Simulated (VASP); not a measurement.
## HO: single point with PBE

The system is HO.

```
O H
1.0
     0.00000    1.90308    1.90308
     1.90308    0.00000    1.90308
     1.90308    1.90308    0.00000
O H
1 1
Direct
  0.50000 0.50000 0.50000
  0.00000 0.00000 0.00000
```

| Property | Result |
| --- | --- |
| Program | VASP 6.6.1 |
| Task | single point |
| Functional | PBE |
| Potentials or basis | VASP PAW PBE potentials, release 64 (O, H) |
| Cutoff | 600 eV |
| k mesh | 8 × 8 × 8 |
| Occupations | tetrahedron |
| Spin | no spin polarisation |

```json
{
 "Pressure": "-27.3 GPa",
 "Band gap on the k mesh": "zero (an odd number of electrons rules out a gap without spin polarisation)"
}
```

Levels at points of the mesh, in eV from the Fermi level:
```csv
k point,band 2,band 3,band 4,band 5,band 6,band 7
"(0.00, 0.00, 0.00)",0.61,0.61,0.61,2.36,24.08,25.76
"(0.50, 0.00, 0.00)",-5.82,0.23,0.23,7.06,13.76,21.97
"(0.50, 0.50, 0.00)",-3.58,-0.82,-0.82,1.82,17.11,18.67
```

Run time: 9.7 s on 1 thread of AMD EPYC 7R13, on a shared host, peak memory 0.1 GiB.

Caveat: the cell stands under tension; an odd number of electrons without spin polarisation forces a metal; a magnetic or distorted state may lie lower; tetrahedron occupations give inexact forces and stress in metals.
